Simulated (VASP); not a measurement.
# VRu (Pm-3m) in VASP: notebook

The runs below take VRu through single point, with LDA.

Everything below comes from runs of VASP 6.6.1. Logs are shortened: lines on timing, memory, paths and dates and some standing lists are left out, and cuts for length are marked.

### Step 1. The cell of the first run

Symmetry: Pm-3m, No. 221, cubic system. Conventional cell: a = 2.990 Å, b = 2.990 Å, c = 2.990 Å, α = 90.00°, β = 90.00°, γ = 90.00°. V (site symmetry m-3m) has 8 Ru at 2.59 Å and 6 V at 2.99 Å within 3.4 Å. Within 3.4 Å of Ru (site symmetry m-3m) lie 8 V at 2.59 Å and 6 Ru at 2.99 Å.

### Step 2. Single point, LDA, collinear spin, ferromagnetic start

INCAR

```
  PREC = Accurate
  ENCUT = 500
  EDIFF = 1E-6
  ISMEAR = -1
  SIGMA = 0.05
  LREAL = False
  LASPH = True
  NELM = 200
  ALGO = Normal
  ISIF = 2
  LWAVE = False
  LCHARG = False
  ISPIN = 2
  MAGMOM = 2 2
  LORBIT = 11
  LMAXMIX = 4
  GGA = CA
  NBANDS = 24
  GGA_COMPAT = False
```

KPOINTS

```
regular mesh
0
Gamma
  9 9 9
```

POSCAR

```
VRu
1.0
    2.9900000000      0.0000000000      0.0000000000
    0.0000000000      2.9900000000      0.0000000000
    0.0000000000      0.0000000000      2.9900000000
V Ru
1 1
Direct
    0.5000000000      0.5000000000      0.5000000000
    0.0000000000      0.0000000000      0.0000000000
```

Potentials or basis: VASP PAW LDA potentials, release 64 (V_sv, Ru_pv).

Launch:

```
$ cat potpaw_LDA.64/V_sv/POTCAR potpaw_LDA.64/Ru_pv/POTCAR > POTCAR
$ mpirun -np 1 vasp_std > vasp.out
```

OUTCAR:

```text
PREC = Accurate
   ENCUT = 500
   EDIFF = 1E-6
   ISMEAR = -1
   LREAL = False
   LASPH = True
   NELM = 200
   ISIF = 2
   ISPIN = 2
   LORBIT = 11
   GGA = CA

 ion  position               nearest neighbor table
   1  0.500  0.500  0.500-   2 2.59   2 2.59   2 2.59   2 2.59   2 2.59   2 2.59   2 2.59   2 2.59

   2  0.000  0.000  0.000-   1 2.59   1 2.59   1 2.59   1 2.59   1 2.59   1 2.59   1 2.59   1 2.59

  LATTYP: Found a simple cubic cell.
 ALAT       =     2.9900000000

  Lattice vectors:

 A1 = (   2.9900000000,   0.0000000000,   0.0000000000)
 A2 = (   0.0000000000,   2.9900000000,   0.0000000000)
 A3 = (   0.0000000000,   0.0000000000,   2.9900000000)

Analysis of symmetry for initial positions (statically):
=====================================================================
 Subroutine PRICEL returns:
 Original cell was already a primitive cell.

 Routine SETGRP: Setting up the symmetry group for a
 simple cubic supercell.

 Subroutine GETGRP returns: Found 48 space group operations
 (whereof 48 operations were pure point group operations)
 out of a pool of 48 trial point group operations.

The static configuration has the point symmetry O_h .

Analysis of symmetry for dynamics (positions and initial velocities):
=====================================================================
 Subroutine PRICEL returns:
 Original cell was already a primitive cell.

 Routine SETGRP: Setting up the symmetry group for a
 simple cubic supercell.

 Subroutine GETGRP returns: Found 48 space group operations
 (whereof 48 operations were pure point group operations)
 out of a pool of 48 trial point group operations.

The dynamic configuration has the point symmetry O_h .

Analysis of structural, dynamic, and magnetic symmetry:
=====================================================================
 Subroutine PRICEL returns:
 Original cell was already a primitive cell.

 Routine SETGRP: Setting up the symmetry group for a
 simple cubic supercell.

 Subroutine GETGRP returns: Found 48 space group operations
 (whereof 48 operations were pure point group operations)
 out of a pool of 48 trial point group operations.

The overall configuration has the point symmetry O_h .

 Subroutine INISYM returns: Found 48 space group operations
 (whereof 48 operations are pure point group operations),
 and found     1 'primitive' translations

----------------------------------------------------------------------------------------

                                     Primitive cell

  volume of cell :      26.7309

  direct lattice vectors                    reciprocal lattice vectors
     2.990000000  0.000000000  0.000000000     0.334448161  0.000000000  0.000000000
     0.000000000  2.990000000  0.000000000     0.000000000  0.334448161  0.000000000
     0.000000000  0.000000000  2.990000000     0.000000000  0.000000000  0.334448161

  length of vectors
     2.990000000  2.990000000  2.990000000     0.334448161  0.334448161  0.334448161

  position of ions in fractional coordinates (direct lattice)
     0.500000000  0.500000000  0.500000000
     0.000000000  0.000000000  0.000000000

  ion indices of the primitive-cell ions
   primitive index   ion index
                 1           1
                 2           2

----------------------------------------------------------------------------------------

 KPOINTS: regular mesh

Automatic generation of k-mesh.
 Grid dimensions read from file:
 generate k-points for:    9    9    9

 Generating k-lattice:

  Cartesian coordinates                     Fractional coordinates (reciprocal lattice)
     0.037160907  0.000000000  0.000000000     0.111111111  0.000000000  0.000000000
     0.000000000  0.037160907  0.000000000     0.000000000  0.111111111  0.000000000
     0.000000000  0.000000000  0.037160907     0.000000000  0.000000000  0.111111111

  Length of vectors
     0.037160907  0.037160907  0.037160907

  Shift w.r.t. Gamma in fractional coordinates (k-lattice)
     0.000000000  0.000000000  0.000000000

 Subroutine IBZKPT returns following result:
 ===========================================

 Found     35 irreducible k-points:

 Following reciprocal coordinates:
            Coordinates               Weight
  0.000000  0.000000  0.000000      1.000000
  0.111111  0.000000  0.000000      6.000000
  0.222222  0.000000  0.000000      6.000000
  0.333333  0.000000  0.000000      6.000000
  0.444444  0.000000  0.000000      6.000000
  0.111111  0.111111  0.000000     12.000000
[... 16 lines left out ...]
  0.333333  0.333333  0.111111     24.000000
  0.444444  0.333333  0.111111     48.000000
 [... further k-points ...]
   k-points           NKPTS =     35   k-points in BZ     NKDIM =     35   number of bands    NBANDS=     24
   number of dos      NEDOS =    301   number of ions     NIONS =      2
   total plane-waves  NPLWV =  13824
   dimension x,y,z NGX =    24 NGY =   24 NGZ =   24
   dimension x,y,z NGXF=    48 NGYF=   48 NGZF=   48
   ions per type =               1   1
   NGX,Y,Z   is equivalent  to a cutoff of  13.34, 13.34, 13.34 a.u.
   NGXF,Y,Z  is equivalent  to a cutoff of  26.69, 26.69, 26.69 a.u.
 SYSTEM =  unknown system
   PREC   = accura    normal or accurate (medium, high low for compatibility)
   ISTART =      0    job   : 0-new  1-cont  2-samecut
   ICHARG =      2    charge: 1-file 2-atom 10-const
   ISPIN  =      2    spin polarized calculation?
   LNONCOLLINEAR =      F non collinear calculations
   LSORBIT =      F    spin-orbit coupling
   LASPH  =      T    aspherical Exc in radial PAW
   ENCUT  =  500.0 eV  36.75 Ry    6.06 a.u.   5.45  5.45  5.45*2*pi/ulx,y,z
   NELM   =    200;   NELMIN=  2; NELMDL= -5     # of ELM steps
   EDIFF  = 0.1E-05   stopping-criterion for ELM
   LREAL  =      F    real-space projection
   EDIFFG = 0.1E-04   stopping-criterion for IOM
   NSW    =      0    number of steps for IOM
   IBRION =     -1    ionic relax: 0-MD 1-quasi-New 2-CG
   NFREE  =      0    steps in history (QN), initial steepest desc. (CG)
   ISIF   =      2    stress and relaxation
   ISYM   =      2    0-nonsym 1-usesym 2-fastsym
   POTIM  = 0.5000    time-step for ionic-motion
   TEBEG  =    0.0;   TEEND  =   0.0 temperature during run
   PSTRESS=    0.0 pullay stress
   NELECT =      27.0000    total number of electrons
   NUPDOWN=      -1.0000    fix difference up-down
   EMIN   =  10.00;   EMAX   =-10.00  energy-range for DOS
   EFERMI =   0.00;   METHOD = LEGACY
   ISMEAR =    -1;   SIGMA  =   0.05  broadening in eV -4-tet -1-fermi 0-gaus
   EFERMI_NEDOS =   21; number of points for ismear=-14 and -15
   IALGO  =     38    algorithm
   IMIX   =      4    mixing-type and parameters
     AMIX     =   0.40;   BMIX     =  1.00
     AMIX_MAG =   1.60;   BMIX_MAG =  1.00
  volume/ion in A,a.u.               =      13.37        90.19
  Fermi-wavevector in a.u.,A,eV,Ry     =   1.642574  3.104014 36.709182  2.698049
  Thomas-Fermi vector in A             =   2.732853
   LORBIT       =     11    0 simple, 1 ext, 2 COOP (PROOUT), +10 PAW based schemes
   GGA     = CA    functional components
   LHFCALC =     F    Hartree Fock is set to
   AEXX    =    0.0000 exact exchange contribution
   IVDW    =     0    specifies the selected vdW correction
   LEPSILON=     F    determine dielectric tensor
   LRPA    =     F    only Hartree local field effects (RPA)
 spin polarized calculation
  energy-cutoff  :      500.00
  volume of cell :       26.73
 maximum number of plane-waves:       697
 NGX is ok and might be reduce to    24

 number of electron      26.9999991 magnetization      -0.0017793

 number of electron      26.9999991 magnetization       0.0030231

 Free energy of the ion-electron system (eV)
  ---------------------------------------------------
  ext. energy  EPLUGINS =         0.00000000
  ---------------------------------------------------
  free energy    TOTEN  =       -21.02890140 eV

  energy without entropy =      -20.99915421  energy(sigma->0) =      -21.01402781

 E-fermi :  11.9564     XC(G=0): -13.8901

 val. band max:       11.9215747350   @ k =   0.4444   0.2222   0.0000
 cond. band min:      11.9633784159   @ k =   0.3333   0.1111   0.0000
 fundamental gap:      0.0418036810
 Fermi energy:        11.9564282899

 spin component 1

 k-point     1 :       0.0000    0.0000    0.0000
  band No.  band energies     occupation
      1     -52.1328      1.00000
      2     -31.0640      1.00000
      3     -31.0640      1.00000
      4     -31.0640      1.00000
      5     -26.2857      1.00000
      6     -26.2857      1.00000
[... 16 lines left out ...]
     23      29.9026      0.00000
     24      29.9026      0.00000

 k-point     2 :       0.1111    0.0000    0.0000
  band No.  band energies     occupation
      1     -52.1311      1.00000
      2     -31.0845      1.00000
      3     -31.0595      1.00000
      4     -31.0595      1.00000
      5     -26.3107      1.00000
      6     -26.2881      1.00000
[... 16 lines left out ...]
     23      29.1486      0.00000
     24      30.0433      0.00000

 k-point     3 :       0.2222    0.0000    0.0000
  band No.  band energies     occupation
      1     -52.1268      1.00000
      2     -31.1362      1.00000
      3     -31.0482      1.00000
      4     -31.0482      1.00000
      5     -26.3737      1.00000
      6     -26.2940      1.00000
[... 16 lines left out ...]
     23      28.4008      0.00000
     24      29.6708      0.00000
[... 514 lines left out ...]
 k-point    23 :       0.3333    0.3333    0.1111
  band No.  band energies     occupation
      1     -52.1068      1.00000
      2     -31.2099      1.00000
      3     -31.1909      1.00000
      4     -31.0426      1.00000
      5     -26.4150      1.00000
      6     -26.3846      1.00000
[... 16 lines left out ...]
     23      25.8096      0.00000
     24      27.5151      0.00000

 k-point    24 :       0.4444    0.3333    0.1111
  band No.  band energies     occupation
      1     -52.1029      1.00000
      2     -31.2488      1.00000
      3     -31.2018      1.00000
      4     -31.0368      1.00000
      5     -26.4292      1.00000
      6     -26.3894      1.00000
[... 16 lines left out ...]
     23      26.1636      0.00000
     24      26.8244      0.00000

 [... further k-points ...]

 spin component 2

 k-point     1 :       0.0000    0.0000    0.0000
  band No.  band energies     occupation
      1     -52.1305      1.00000
      2     -31.0640      1.00000
      3     -31.0640      1.00000
      4     -31.0640      1.00000
      5     -26.2835      1.00000
      6     -26.2835      1.00000
[... 16 lines left out ...]
     23      29.9034      0.00000
     24      29.9034      0.00000

 k-point     2 :       0.1111    0.0000    0.0000
  band No.  band energies     occupation
      1     -52.1288      1.00000
      2     -31.0845      1.00000
      3     -31.0595      1.00000
      4     -31.0595      1.00000
      5     -26.3086      1.00000
      6     -26.2859      1.00000
[... 16 lines left out ...]
     23      29.1494      0.00000
     24      30.0441      0.00000

 k-point     3 :       0.2222    0.0000    0.0000
  band No.  band energies     occupation
      1     -52.1246      1.00000
      2     -31.1362      1.00000
      3     -31.0482      1.00000
      4     -31.0482      1.00000
      5     -26.3715      1.00000
      6     -26.2918      1.00000
[... 16 lines left out ...]
     23      28.4017      0.00000
     24      29.6715      0.00000
[... 514 lines left out ...]
 k-point    23 :       0.3333    0.3333    0.1111
  band No.  band energies     occupation
      1     -52.1045      1.00000
      2     -31.2099      1.00000
      3     -31.1909      1.00000
      4     -31.0426      1.00000
      5     -26.4129      1.00000
      6     -26.3825      1.00000
[... 16 lines left out ...]
     23      25.8103      0.00000
     24      27.5156      0.00000

 k-point    24 :       0.4444    0.3333    0.1111
  band No.  band energies     occupation
      1     -52.1006      1.00000
      2     -31.2488      1.00000
      3     -31.2018      1.00000
      4     -31.0368      1.00000
      5     -26.4271      1.00000
      6     -26.3872      1.00000
[... 16 lines left out ...]
     23      26.1642      0.00000
     24      26.8249      0.00000

 [... further k-points ...]
[... 5 lines left out ...]
  --------------------------------------------------------------------------------------
  -------------------------------------------------------------------------------------
  Total       -1.7505597     -1.7505597     -1.7505597      0.0000000      0.0000000     -0.0000000
  in kB     -104.9237829   -104.9237829   -104.9237829      0.0000000      0.0000000     -0.0000000
  external PRESSURE =    -104.9237829 kB  Pullay stress =       0.0000000 kB

 VOLUME and BASIS-vectors are now :
 -----------------------------------------------------------------------------
  energy-cutoff  :      500.00
  volume of cell :       26.73
      direct lattice vectors                 reciprocal lattice vectors
     2.990000000  0.000000000  0.000000000     0.334448161  0.000000000  0.000000000
     0.000000000  2.990000000  0.000000000     0.000000000  0.334448161  0.000000000
     0.000000000  0.000000000  2.990000000     0.000000000  0.000000000  0.334448161

 POSITION                                       TOTAL-FORCE (eV/Angst)
 -----------------------------------------------------------------------------------
      1.49500      1.49500      1.49500         0.000000      0.000000      0.000000
      0.00000      0.00000      0.00000         0.000000      0.000000      0.000000
 -----------------------------------------------------------------------------------
    total drift:                                0.000000      0.000000     -0.000000

  FREE ENERGIE OF THE ION-ELECTRON SYSTEM (eV)
  ---------------------------------------------------
  free  energy   TOTEN  =       -21.0289013988 eV

  energy  without entropy=      -20.9991542121  energy(sigma->0) =      -21.01402781

 total charge

# of ion       s       p       d       tot
------------------------------------------
    1        2.335   6.262   3.029  11.626
    2        0.417   6.300   6.012  12.729
--------------------------------------------------
tot          2.752  12.562   9.042  24.355

 magnetization (x)

# of ion       s       p       d       tot
------------------------------------------
    1        0.000   0.000   0.002   0.002
    2        0.000   0.000   0.000   0.000
--------------------------------------------------
tot          0.000   0.000   0.002   0.002
```

Run time: 17 s. Hardware: 1 thread of Intel Xeon 8481C, shared host; peak memory 0.15 GiB.

What came out:

* Free energy: -21.0289 eV
* Pressure: -10.5 GPa
* Net moment: 0.00 μB per cell
* Valence electrons inside the program's atomic spheres: V 11.63; Ru 12.73

Caveat: the cell stands under tension; an empty level that is flat over the whole mesh can mark a ghost state of the potentials, or a narrow d or f band; the moments typed at the start vanished in this run.

### Step 3. Single point, LDA

INCAR

```
SYSTEM = VRu
ALGO = Normal ; EDIFF = 1E-6
ENCUT = 500 ; GGA_COMPAT = .False.
ISIF = 2 ; ISMEAR = -1
LASPH = .True. ; LCHARG = .False.
LREAL = .False. ; LWAVE = .False.
NBANDS = 20 ; NELM = 120
PREC = Accurate ; SIGMA = 0.05
```

KPOINTS

```
k-points
0
Gamma
  9 9 9
  0 0 0
```

POSCAR is that of step 2.

Potentials or basis: VASP PAW LDA potentials, release 64 (V_sv, Ru_pv).

Launch:

```
$ cat potpaw_LDA.64/V_sv/POTCAR potpaw_LDA.64/Ru_pv/POTCAR > POTCAR
$ mpirun -np 1 vasp_std > vasp.out
```

It took 9 s on 1 thread of Intel Xeon 8481C, shared host; peak memory 0.14 GiB.

The run converged. Its results:

- Free energy: -21.0289 eV
- Pressure: -10.4 GPa
- Band gap on the k mesh: zero (an odd number of electrons rules out a gap without spin polarisation)

Levels at points of the mesh, in eV from the Fermi level:
| k point | band 9 | band 10 | band 11 | band 12 | band 13 | band 14 | band 15 | band 16 | band 17 | band 18 |
| --- | --- | --- | --- | --- | --- | --- | --- | --- | --- | --- |
| (0.00, 0.00, 0.00) | -5.76 | -5.76 | -2.13 | -2.13 | -2.13 | 0.62 | 0.62 | 2.25 | 2.25 | 2.25 |

Caveat: the cell stands under tension.

The gap in the log of VASP goes by the Fermi energy; the results here count the filled bands.